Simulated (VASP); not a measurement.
# InTe4 (I4/m) in VASP: single point with PBE

Aim: the single point of InTe4 with PBE.

Everything below comes from runs of VASP 6.6.1. Logs are shortened: lines on timing, memory, paths and dates and some standing lists are left out, and cuts for length are marked.

### 1 The cell of the first run

Symmetry: I4/m, No. 87, tetragonal system. Conventional cell: a = 8.590 Å, b = 8.590 Å, c = 4.270 Å, α = 90.00°, β = 90.00°, γ = 90.00°. Within 4.3 Å of In (site symmetry 4/m) lie 12 Te at 3.29 to 3.81 Å and 2 In at 4.27 Å. Te (site symmetry m) has 7 Te at 3.03 to 3.93 Å and 3 In at 3.29 to 3.81 Å within 4.0 Å.

The cell was generated, and may not be a known phase.

### 2 Single point, PBE

Contents of INCAR:

```
PREC = Accurate
ENCUT = 500
EDIFF = 1E-6
ISMEAR = 0
SIGMA = 0.2
LREAL = False
LASPH = True
NELM = 120
ALGO = Normal
ISIF = 2
LWAVE = False
LCHARG = True
GGA = PE
LELF = True
LVHAR = True
NBANDS = 26
GGA_COMPAT = False
```

Contents of KPOINTS:

```
regular mesh
0
Gamma
  4 4 4
```

Contents of POSCAR:

```
InTe4
1.0
   -4.2952351500      4.2952351500      2.1347898116
    4.2952351500     -4.2952351500      2.1347898116
    4.2952351500      4.2952351500     -2.1347898116
In Te
1 4
Direct
    0.0000000000      0.0000000000      0.0000000000
    0.6560115162      0.8327528392      0.4887643554
    0.3439884838      0.1672471608      0.5112356446
    0.8327528392      0.3439884838      0.1767413231
    0.1672471608      0.6560115162      0.8232586769
```

Potentials or basis: VASP PAW PBE potentials, release 64 (In_d, Te).

The run is started by

```console
> cat potpaw_PBE.64/In_d/POTCAR potpaw_PBE.64/Te/POTCAR > POTCAR
> mpirun -np 1 vasp_std > vasp.out
```

OUTCAR:

```text
PREC = Accurate
   ENCUT = 500
   EDIFF = 1E-6
   ISMEAR = 0
   LREAL = False
   LASPH = True
   NELM = 120
   ISIF = 2
   GGA = PE

 ion  position               nearest neighbor table
   1  0.000  0.000  0.000-   3 3.29   2 3.29   5 3.29   4 3.29   2 3.81   2 3.81   3 3.81   3 3.81
                             5 3.81   4 3.81   5 3.81   4 3.81
   2  0.656  0.833  0.489-   3 3.03   3 3.03   1 3.29   5 3.50   4 3.50   5 3.50   4 3.50   1 3.81
                             1 3.81
   3  0.344  0.167  0.511-   2 3.03   2 3.03   1 3.29   4 3.50   5 3.50   4 3.50   5 3.50   1 3.81
                             1 3.81
   4  0.833  0.344  0.177-   5 3.03   5 3.03   1 3.29   3 3.50   2 3.50   3 3.50   2 3.50   1 3.81
                             1 3.81
   5  0.167  0.656  0.823-   4 3.03   4 3.03   1 3.29   2 3.50   3 3.50   2 3.50   3 3.50   1 3.81
                             1 3.81

  LATTYP: Found a body centered tetragonal cell.
 ALAT       =     8.5904703000
 C/A-ratio  =     0.4970134898

  Lattice vectors:

 A1 = (  -4.2952351500,   4.2952351500,   2.1347898116)
 A2 = (   4.2952351500,  -4.2952351500,   2.1347898116)
 A3 = (   4.2952351500,   4.2952351500,  -2.1347898116)

Analysis of symmetry for initial positions (statically):
=====================================================================
 Subroutine PRICEL returns:
 Original cell was already a primitive cell.

 Routine SETGRP: Setting up the symmetry group for a
 body centered tetragonal supercell.

 Subroutine GETGRP returns: Found  8 space group operations
 (whereof  8 operations were pure point group operations)
 out of a pool of 16 trial point group operations.

The static configuration has the point symmetry C_4h.

Analysis of symmetry for dynamics (positions and initial velocities):
=====================================================================
 Subroutine PRICEL returns:
 Original cell was already a primitive cell.

 Routine SETGRP: Setting up the symmetry group for a
 body centered tetragonal supercell.

 Subroutine GETGRP returns: Found  8 space group operations
 (whereof  8 operations were pure point group operations)
 out of a pool of 16 trial point group operations.

The dynamic configuration has the point symmetry C_4h.

 Subroutine INISYM returns: Found  8 space group operations
 (whereof  8 operations are pure point group operations),
 and found     1 'primitive' translations

----------------------------------------------------------------------------------------

[... 90 lines left out ...]
   NSW    =      0    number of steps for IOM
   IBRION =     -1    ionic relax: 0-MD 1-quasi-New 2-CG
   NFREE  =      0    steps in history (QN), initial steepest desc. (CG)
   ISIF   =      2    stress and relaxation
   ISYM   =      2    0-nonsym 1-usesym 2-fastsym
   POTIM  = 0.5000    time-step for ionic-motion
   TEBEG  =    0.0;   TEEND  =   0.0 temperature during run
   PSTRESS=    0.0 pullay stress
   NELECT =      37.0000    total number of electrons
   NUPDOWN=      -1.0000    fix difference up-down
   EMIN   =  10.00;   EMAX   =-10.00  energy-range for DOS
   EFERMI =   0.00;   METHOD = LEGACY
   ISMEAR =     0;   SIGMA  =   0.20  broadening in eV -4-tet -1-fermi 0-gaus
   EFERMI_NEDOS =   21; number of points for ismear=-14 and -15
   IALGO  =     38    algorithm
   IMIX   =      4    mixing-type and parameters
     AMIX     =   0.40;   BMIX     =  1.00
     AMIX_MAG =   1.60;   BMIX_MAG =  1.00
  volume/ion in A,a.u.               =      31.51       212.63
  Fermi-wavevector in a.u.,A,eV,Ry     =   1.010057  1.908730 13.880860  1.020214
  Thomas-Fermi vector in A             =   2.143023
   LORBIT       =      0    0 simple, 1 ext, 2 COOP (PROOUT), +10 PAW based schemes
   GGA     = PE    functional components
   LHFCALC =     F    Hartree Fock is set to
   AEXX    =    0.0000 exact exchange contribution
   IVDW    =     0    specifies the selected vdW correction
   LEPSILON=     F    determine dielectric tensor
   LRPA    =     F    only Hartree local field effects (RPA)
 non-spin polarized calculation
 Gauss-broadening in eV      SIGMA  =   0.20
  energy-cutoff  :      500.00
  volume of cell :      157.54
 maximum number of plane-waves:      4011
 NGX is ok and might be reduce to    48
   NGX = 23   NGY = 23   NGZ = 23

 number of electron      37.0000007 magnetization

 Free energy of the ion-electron system (eV)
  ---------------------------------------------------
  ext. energy  EPLUGINS =         0.00000000
  ---------------------------------------------------
  free energy    TOTEN  =       -14.83355261 eV

  energy without entropy =      -14.77608313  energy(sigma->0) =      -14.80481787

 E-fermi :   6.5669     XC(G=0):  -9.4795

 val. band max:        6.5271177417   @ k =   0.5000   0.0000  -0.0000
 cond. band min:       6.6203263700   @ k =   0.2500   0.2500  -0.0000
 fundamental gap:      0.0932086282
 Fermi energy:         6.5669485513

 k-point     1 :       0.0000    0.0000    0.0000
  band No.  band energies     occupation
      1      -7.8209      2.00000
      2      -7.7995      2.00000
      3      -7.7638      2.00000
      4      -7.7638      2.00000
      5      -7.7470      2.00000
      6      -6.8034      2.00000
[... 395 lines left out ...]
     25       9.6684      0.00000
     26      10.5800      0.00000

------------------------ aborting loop because EDIFF is reached ----------------------------------------

  FORCE on cell =-STRESS in cart. coord.  units (eV):
  Direction    XX          YY          ZZ          XY          YZ          ZX
  --------------------------------------------------------------------------------------
  -------------------------------------------------------------------------------------
  Total        0.1113769      0.1113769     -0.1408643      0.0000001     -0.0000000      0.0000000
  in kB        1.1327052      1.1327052     -1.4325917      0.0000013     -0.0000000      0.0000000
  external PRESSURE =       0.2776062 kB  Pullay stress =       0.0000000 kB

 VOLUME and BASIS-vectors are now :
 -----------------------------------------------------------------------------
  energy-cutoff  :      500.00
  volume of cell :      157.54
      direct lattice vectors                 reciprocal lattice vectors
    -4.295235150  4.295235150  2.134789812     0.000000000  0.116408062  0.234215096
     4.295235150 -4.295235150  2.134789812     0.116408062  0.000000000  0.234215096
     4.295235150  4.295235150 -2.134789812     0.116408062  0.116408062  0.000000000

 POSITION                                       TOTAL-FORCE (eV/Angst)
 -----------------------------------------------------------------------------------
      0.00000      0.00000      0.00000        -0.000000      0.000000     -0.000000
      2.85850      1.34021      2.13479         0.036678     -0.041574      0.000000
      1.43673      2.95502      0.00000        -0.036678      0.041574     -0.000000
     -1.34021      2.85850      2.13479         0.041574      0.036678      0.000000
      5.63545      1.43673      0.00000        -0.041574     -0.036678     -0.000000
 -----------------------------------------------------------------------------------
    total drift:                                0.000000      0.000000     -0.000000

  FREE ENERGIE OF THE ION-ELECTRON SYSTEM (eV)
  ---------------------------------------------------
  free  energy   TOTEN  =       -14.8335526062 eV

  energy  without entropy=      -14.7760831348  energy(sigma->0) =      -14.80481787
```

stdout:

```text
POSCAR found type information on POSCAR InTe
 POSCAR found :  2 types and       5 ions
 scaLAPACK will be used
 LDA part: xc-table for (Slater+PW92), standard interpolation
 POSCAR, INCAR and KPOINTS ok, starting setup
 FFT: planning ... GRIDC
 FFT: planning ... GRID_SOFT
 FFT: planning ... GRID
 WAVECAR not read
 entering main loop
```

Run time: 90 s. Hardware: 1 thread of Intel Xeon (Emerald Rapids), shared host; peak memory 0.33 GiB.

What came out:

| Item | Value |
| --- | --- |
| Free energy | -14.8336 eV |
| Pressure | 0.0 GPa |
| Largest force | 0.055 eV/Å |
| Band gap on the k mesh | zero (an odd number of electrons rules out a gap without spin polarisation) |

Forces in eV/Å, atoms in the order of the input:
```
In   0.000  0.000  0.000
Te   0.037 -0.042  0.000
Te  -0.037  0.042  0.000
Te   0.042  0.037  0.000
Te  -0.042 -0.037  0.000
```

Stress tensor (GPa, compression positive):
```
 0.11  0.00  0.00
 0.00  0.11  0.00
 0.00  0.00 -0.14
```

Caveat: the k points lie up to 0.41 Å⁻¹ apart, too coarse for converged energies and pressures of a metal; spin-orbit coupling is left out, which moves the levels of the heavy elements; an odd number of electrons without spin polarisation forces a metal; a magnetic or distorted state may lie lower.

The gap in the log of VASP goes by the Fermi energy; the results here count the filled bands.